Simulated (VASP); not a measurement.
# MnO2 (R-3m) in VASP: settings compared, part 2 of 2

VASP 6.6.1.

## 4. Single point, PBE, collinear spin, ferromagnetic start

INCAR reads:

```
PREC = Accurate ; ENCUT = 700
EDIFF = 1E-6 ; ISMEAR = 0
SIGMA = 0.1 ; LREAL = False
LASPH = True ; NELM = 200
ALGO = Normal ; ISIF = 2
LWAVE = False ; LCHARG = False
ISPIN = 2 ; MAGMOM = 2.74 0 0
LORBIT = 11 ; LMAXMIX = 4
GGA = PE ; NBANDS = 24
ISYM = 0 ; GGA_COMPAT = False
```

KPOINTS reads:

```
regular mesh
0
Gamma
  1 1 2
```

POSCAR reads:

```
MnO2
1.0
    1.4284348394      0.8247072390      4.5839315268
   -1.4284348394      0.8247072390      4.5839315268
    0.0000000000     -1.6494144781      4.5839315268
Mn O
1 2
Direct
    0.0000000000      0.0000000000      0.0000000000
    0.2643644900      0.2643644900      0.2643644900
    0.7356355100      0.7356355100      0.7356355100
```

Potentials or basis: VASP PAW PBE potentials, release 64 (Mn_sv, O).

The run is started by

```console
cat potpaw_PBE.64/Mn_sv/POTCAR potpaw_PBE.64/O/POTCAR > POTCAR
mpirun -np 1 vasp_std > vasp.out
```

OUTCAR:

```text
PREC = Accurate
   ENCUT = 700
   EDIFF = 1E-6
   ISMEAR = 0
   LREAL = False
   LASPH = True
   NELM = 200
   ISIF = 2
   ISPIN = 2
   LORBIT = 11
   GGA = PE
   ISYM = 0

 ion  position               nearest neighbor table
   1  0.000  0.000  0.000-   3 1.90   2 1.90   3 1.90   3 1.90   2 1.90   2 1.90
   2  0.264  0.264  0.264-   1 1.90   1 1.90   1 1.90
   3  0.736  0.736  0.736-   1 1.90   1 1.90   1 1.90

IMPORTANT INFORMATION: All symmetrisations will be switched off!
NOSYMM: (Re-)initialisation of all symmetry stuff for point group C_1.

----------------------------------------------------------------------------------------

                                     Primitive cell

  volume of cell :      32.4003

  direct lattice vectors                    reciprocal lattice vectors
     1.428434839  0.824707239  4.583931527     0.350033468  0.202091917  0.072717782
    -1.428434839  0.824707239  4.583931527    -0.350033468  0.202091917  0.072717782
     0.000000000 -1.649414478  4.583931527     0.000000000 -0.404183833  0.072717782

  length of vectors
     4.871652324  4.871652324  4.871652324     0.410673163  0.410673163  0.410673163

  position of ions in fractional coordinates (direct lattice)
     0.000000000  0.000000000  0.000000000
     0.264364490  0.264364490  0.264364490
     0.735635510  0.735635510  0.735635510

  ion indices of the primitive-cell ions
   primitive index   ion index
                 1           1
                 2           2
                 3           3

----------------------------------------------------------------------------------------

 KPOINTS: regular mesh

Automatic generation of k-mesh.
 Grid dimensions read from file:
 generate k-points for:    1    1    2

 Generating k-lattice:

  Cartesian coordinates                     Fractional coordinates (reciprocal lattice)
     0.350033468  0.202091917  0.072717782     1.000000000 -0.000000000 -0.000000000
    -0.350033468  0.202091917  0.072717782    -0.000000000  1.000000000 -0.000000000
     0.000000000 -0.202091917  0.036358891    -0.000000000 -0.000000000  0.500000000

  Length of vectors
     0.410673163  0.410673163  0.205336582

  Shift w.r.t. Gamma in fractional coordinates (k-lattice)
     0.000000000  0.000000000  0.000000000

 -----------------------------------------------------------------------------
|                                                                             |
|           W    W    AA    RRRRR   N    N  II  N    N   GGGG   !!!           |
|           W    W   A  A   R    R  NN   N  II  NN   N  G    G  !!!           |
|           W    W  A    A  R    R  N N  N  II  N N  N  G       !!!           |
|           W WW W  AAAAAA  RRRRR   N  N N  II  N  N N  G  GGG   !            |
|           WW  WW  A    A  R   R   N   NN  II  N   NN  G    G                |
|           W    W  A    A  R    R  N    N  II  N    N   GGGG   !!!           |
|                                                                             |
|     Your reciprocal lattice and k-lattice belong to different lattice       |
|     classes:                                                                |
|                                                                             |
|        The reciprocal lattice is rhombohedral (trigonal),                   |
|        whereas your k-lattice is base-centered monoclinic.                  |
|                                                                             |
|     Results are often still useful ...                                      |
|                                                                             |
 -----------------------------------------------------------------------------

 WARNING: IBZKPT: internal override: KBLOWUP is changed to .FALSE.
[... 35 lines left out ...]
   ISIF   =      2    stress and relaxation
   ISYM   =      0    0-nonsym 1-usesym 2-fastsym
   POTIM  = 0.5000    time-step for ionic-motion
   TEBEG  =    0.0;   TEEND  =   0.0 temperature during run
   PSTRESS=    0.0 pullay stress
   NELECT =      27.0000    total number of electrons
   NUPDOWN=      -1.0000    fix difference up-down
   EMIN   =  10.00;   EMAX   =-10.00  energy-range for DOS
   EFERMI =   0.00;   METHOD = LEGACY
   ISMEAR =     0;   SIGMA  =   0.10  broadening in eV -4-tet -1-fermi 0-gaus
   EFERMI_NEDOS =   21; number of points for ismear=-14 and -15
   IALGO  =     38    algorithm
   IMIX   =      4    mixing-type and parameters
     AMIX     =   0.40;   BMIX     =  1.00
     AMIX_MAG =   1.60;   BMIX_MAG =  1.00
  volume/ion in A,a.u.               =      10.80        72.88
  Fermi-wavevector in a.u.,A,eV,Ry     =   1.540563  2.911243 32.291187  2.373335
  Thomas-Fermi vector in A             =   2.646633
   LORBIT       =     11    0 simple, 1 ext, 2 COOP (PROOUT), +10 PAW based schemes
   GGA     = PE    functional components
   LHFCALC =     F    Hartree Fock is set to
   AEXX    =    0.0000 exact exchange contribution
   IVDW    =     0    specifies the selected vdW correction
   LEPSILON=     F    determine dielectric tensor
   LRPA    =     F    only Hartree local field effects (RPA)
 spin polarized calculation
 Gauss-broadening in eV      SIGMA  =   0.10
  energy-cutoff  :      700.00
  volume of cell :       32.40
 maximum number of plane-waves:      1375
 NGX is ok and might be reduce to    42

 number of electron      27.0000001 magnetization       3.0007761

 Free energy of the ion-electron system (eV)
  ---------------------------------------------------
  ext. energy  EPLUGINS =         0.00000000
  ---------------------------------------------------
  free energy    TOTEN  =       -22.80164014 eV

  energy without entropy =      -22.80164014  energy(sigma->0) =      -22.80164014

 E-fermi :   4.9334     XC(G=0): -10.8236

 val. band max:        4.2213260764   @ k =   0.0000   0.0000   0.0000
 cond. band min:       5.5197196631   @ k =   0.0000   0.0000   0.0000
 fundamental gap:      1.2983935867
 Fermi energy:         4.9334341045

 spin component 1

 k-point     1 :       0.0000    0.0000    0.0000
  band No.  band energies     occupation
      1     -77.2030      1.00000
      2     -45.9606      1.00000
      3     -45.8355      1.00000
      4     -45.7280      1.00000
      5     -14.8299      1.00000
      6     -12.4856      1.00000
[... 43 lines left out ...]
     23      22.1380      0.00000
     24      25.5922      0.00000
 Fermi energy:         4.9334341045

 spin component 2

 k-point     1 :       0.0000    0.0000    0.0000
  band No.  band energies     occupation
      1     -73.8341      1.00000
      2     -42.8233      1.00000
      3     -42.5037      1.00000
      4     -42.2916      1.00000
      5     -14.7769      1.00000
      6     -12.5109      1.00000
[... 43 lines left out ...]
     23      22.7548      0.00000
     24      26.3399      0.00000

------------------------ aborting loop because EDIFF is reached ----------------------------------------

  FORCE on cell =-STRESS in cart. coord.  units (eV):
  Direction    XX          YY          ZZ          XY          YZ          ZX
  --------------------------------------------------------------------------------------
  -------------------------------------------------------------------------------------
  Total        3.9474832      0.9362446     -1.3231679     -0.0000403     -2.5469322     -0.0000392
  in kB      195.2006507     46.2967285    -65.4298517     -0.0019913   -125.9442507     -0.0019387
  external PRESSURE =      58.6891758 kB  Pullay stress =       0.0000000 kB

 VOLUME and BASIS-vectors are now :
 -----------------------------------------------------------------------------
  energy-cutoff  :      700.00
  volume of cell :       32.40
      direct lattice vectors                 reciprocal lattice vectors
     1.428434839  0.824707239  4.583931527     0.350033468  0.202091917  0.072717782
    -1.428434839  0.824707239  4.583931527    -0.350033468  0.202091917  0.072717782
     0.000000000 -1.649414478  4.583931527     0.000000000 -0.404183833  0.072717782

 POSITION                                       TOTAL-FORCE (eV/Angst)
 -----------------------------------------------------------------------------------
      0.00000      0.00000      0.00000        -0.000026      0.000423      0.000475
      0.00000     -0.00000      3.63549         0.000022      0.942002      1.781394
      0.00000     -0.00000     10.11631         0.000004     -0.942425     -1.781869
 -----------------------------------------------------------------------------------
    total drift:                               -0.000010     -0.000096     -0.000548

  FREE ENERGIE OF THE ION-ELECTRON SYSTEM (eV)
  ---------------------------------------------------
  free  energy   TOTEN  =       -22.8016401405 eV

  energy  without entropy=      -22.8016401405  energy(sigma->0) =      -22.80164014

 total charge

# of ion       s       p       d       tot
------------------------------------------
    1        2.193   6.090   4.486  12.768
    2        1.547   3.489   0.000   5.036
    3        1.547   3.488   0.000   5.036
--------------------------------------------------
tot          5.287  13.066   4.486  22.839

 magnetization (x)

# of ion       s       p       d       tot
------------------------------------------
    1        0.034   0.012   2.833   2.879
    2        0.002  -0.043   0.000  -0.041
    3        0.002  -0.043   0.000  -0.041
--------------------------------------------------
tot          0.037  -0.074   2.833   2.797
```

OSZICAR:

```text
N       E                     dE             d eps       ncg     rms          rms(c)
DAV:   1     0.386016267182E+03    0.38602E+03   -0.17425E+04   208   0.199E+03
DAV:   2    -0.419886660899E+01   -0.39022E+03   -0.36984E+03   200   0.500E+02
DAV:   3    -0.285908021078E+02   -0.24392E+02   -0.24026E+02   256   0.143E+02
DAV:   4    -0.303826838668E+02   -0.17919E+01   -0.17807E+01   304   0.352E+01
DAV:   5    -0.303930922020E+02   -0.10408E-01   -0.10404E-01   240   0.270E+00    0.285E+01
DAV:   6    -0.300796219052E+02    0.31347E+00   -0.74740E+01   272   0.110E+02    0.624E+01
DAV:   7    -0.233004747255E+02    0.67791E+01   -0.79396E+01   256   0.923E+01    0.116E+01
DAV:   8    -0.227825816524E+02    0.51789E+00   -0.26977E+00   256   0.198E+01    0.534E+00
DAV:   9    -0.228051035492E+02   -0.22522E-01   -0.35687E-01   344   0.724E+00    0.321E+00
DAV:  10    -0.228068686941E+02   -0.17651E-02   -0.22183E-02   256   0.146E+00    0.185E+00
DAV:  11    -0.228016537453E+02    0.52149E-02   -0.13295E-02   304   0.195E+00    0.783E-01
DAV:  12    -0.228021767931E+02   -0.52305E-03   -0.15590E-03   280   0.493E-01    0.375E-01
DAV:  13    -0.228017487899E+02    0.42800E-03   -0.12575E-03   312   0.446E-01    0.173E-01
DAV:  14    -0.228016450110E+02    0.10378E-03   -0.38823E-04   328   0.217E-01    0.669E-02
DAV:  15    -0.228016405534E+02    0.44576E-05   -0.51946E-05   312   0.692E-02    0.272E-02
DAV:  16    -0.228016401405E+02    0.41290E-06   -0.74298E-06   240   0.254E-02
   1 F= -.22801640E+02 E0= -.22801640E+02  d E =-.166635E-16  mag=     3.0004
```

stdout:

```text
POSCAR found type information on POSCAR MnO
 POSCAR found :  2 types and       3 ions
 scaLAPACK will be used
 LDA part: xc-table for (Slater+PW92), standard interpolation
 -----------------------------------------------------------------------------
|                                                                             |
|           W    W    AA    RRRRR   N    N  II  N    N   GGGG   !!!           |
|           W    W   A  A   R    R  NN   N  II  NN   N  G    G  !!!           |
|           W    W  A    A  R    R  N N  N  II  N N  N  G       !!!           |
|           W WW W  AAAAAA  RRRRR   N  N N  II  N  N N  G  GGG   !            |
|           WW  WW  A    A  R   R   N   NN  II  N   NN  G    G                |
|           W    W  A    A  R    R  N    N  II  N    N   GGGG   !!!           |
|                                                                             |
|     Your reciprocal lattice and k-lattice belong to different lattice       |
|     classes:                                                                |
|                                                                             |
|        The reciprocal lattice is rhombohedral (trigonal),                   |
|        whereas your k-lattice is base-centered monoclinic.                  |
|                                                                             |
|     Results are often still useful ...                                      |
|                                                                             |
 -----------------------------------------------------------------------------

 POSCAR, INCAR and KPOINTS ok, starting setup
 FFT: planning ... GRIDC
 FFT: planning ... GRID_SOFT
 FFT: planning ... GRID
 WAVECAR not read
 entering main loop
```

Wall time 20 s (1 thread of AMD EPYC 7R13 (Zen 3), shared host); peak memory 0.26 GiB.

What came out:

- Free energy: -22.8016 eV
- Pressure: 5.9 GPa
- Largest force: 2.016 eV/Å
- Band gap on the k mesh: 1.30 eV
- Net moment: 3.00 μB per cell
- Site moments: Mn +2.88; O -0.04 μB
- Valence electrons inside the program's atomic spheres: Mn 12.77; O 5.04

Forces in eV/Å, atoms in the order of the input:
```
Mn   0.000  0.000  0.000
O    0.000  0.942  1.781
O    0.000 -0.942 -1.782
```

Stress tensor (GPa, compression positive):
```
 19.52   0.00   0.00
  0.00   4.63 -12.59
  0.00 -12.59  -6.54
```

Levels at points of the mesh, in eV from the valence-band top:
Spin up:
| k point | band 12 | band 13 | band 14 | band 15 | band 16 | band 17 | band 18 | band 19 |
| --- | --- | --- | --- | --- | --- | --- | --- | --- |
| (0.00, 0.00, 0.00) | -0.82 | -0.79 | -0.53 | 0.00 | 3.34 | 3.35 | 7.51 | 10.68 |
| (0.00, 0.00, 0.50) | -1.77 | -1.73 | -1.54 | -0.72 | 2.52 | 3.15 | 12.41 | 13.79 |
Spin down:
```tsv
k point	band 10	band 11	band 12	band 13	band 14	band 15
(0.00, 0.00, 0.00)	-0.97	-0.86	-0.45	1.30	1.35	2.83
(0.00, 0.00, 0.50)	-3.09	-2.36	-1.60	1.73	2.06	2.34
```

Caveat: the k points lie up to 2.30 Å⁻¹ apart, too coarse for converged energies, forces and pressures; a cell with one magnetic atom can't hold antiferromagnetic order, which such compounds often take; forces of over 1 eV/Å act on the atoms, so gaps and moduli don't describe the material at rest.

## 5. Single point, PBE, collinear spin, ferromagnetic start

INCAR reads:

```
  PREC = Accurate
  ENCUT = 700
  EDIFF = 1E-6
  ISMEAR = 0
  SIGMA = 0.1
  LREAL = False
  LASPH = True
  NELM = 200
  ALGO = Normal
  ISIF = 2
  LWAVE = False
  LCHARG = True
  ISPIN = 2
  MAGMOM = 2.74 0 0
  LORBIT = 11
  LMAXMIX = 4
  GGA = PE
  LELF = True
  LVHAR = True
  NBANDS = 24
  GGA_COMPAT = False
```

KPOINTS reads:

```
Automatic mesh
0
Gamma
  3 3 3
```

POSCAR is that of step 4.

The run is started by

```console
cat potpaw_PBE.64/Mn_sv/POTCAR potpaw_PBE.64/O/POTCAR > POTCAR
mpirun -np 1 vasp_std > vasp.out
```

Wall time 63 s (1 thread of AMD EPYC 7R13 (Zen 3), shared host); peak memory 0.26 GiB.

It converged, with:

```
Free energy                                           : -23.9849 eV
Pressure                                              : 5.0 GPa
Largest force                                         : 0.249 eV/Å
Band gap on the k mesh                                : 0.98 eV
Net moment                                            : 3.00 μB per cell
Site moments                                          : Mn +2.75; O +0.03 μB
Valence electrons inside the program's atomic spheres : Mn 12.77; O 5.00
```

Forces in eV/Å, atoms in the order of the input:
```
Mn   0.000  0.000  0.000
O    0.000  0.000 -0.249
O    0.000  0.000  0.249
```

Stress tensor (GPa, compression positive):
```
5.31 0.00 0.00
0.00 5.31 0.00
0.00 0.00 4.23
```

Levels at points of the mesh, in eV from the valence-band top:
Spin up:
```tsv
k point	band 12	band 13	band 14	band 15	band 16	band 17	band 18	band 19
(0.00, 0.00, 0.00)	-1.26	-1.26	-1.02	-0.23	3.05	3.05	7.30	10.47
```
Spin down:
```csv
k point,band 9,band 10,band 11,band 12,band 13,band 14,band 15,band 16
"(0.00, 0.00, 0.00)",-4.95,-1.22,-1.22,-0.88,0.98,0.98,2.61,4.35
```

Caveat: the k points lie up to 0.86 Å⁻¹ apart, too coarse for converged energies, forces and pressures; a cell with one magnetic atom can't hold antiferromagnetic order, which such compounds often take. A k mesh can miss the band edges.

## 6. The runs side by side

```tsv
level	k mesh	smearing	gap on the mesh (eV)	pressure (GPa)	moment (μB)	largest force (eV/Å)
PBE	6 × 6 × 6	methfessel-paxton 0.272114 eV	0.89	4.6	3.00	0.19
revPBE	5 × 5 × 5	methfessel-paxton 0.1 eV	1.03	8.3	3.00	0.35
PBE	1 × 1 × 2	gaussian 0.1 eV	1.30	5.9	3.00	2.02
PBE	3 × 3 × 3	gaussian 0.1 eV	0.98	5.0	3.00	0.25
```

Alike in all rows: task single point; potentials or basis VASP PAW PBE potentials, release 64 (Mn_sv, O); spin collinear, ferromagnetic start; cell as given; cutoff (eV) 700.

Caveats: all runs use coarse meshes; a cell with one magnetic atom can't hold antiferromagnetic order, which such compounds often take; the PAW data sets were made with another functional, which shifts forces and pressure a little (at least some runs); forces of over 1 eV/Å act on the atoms, so gaps and moduli don't describe the material at rest (at least some runs).

Total energies depend on the potentials used, so only differences within one code and one set of settings carry meaning.
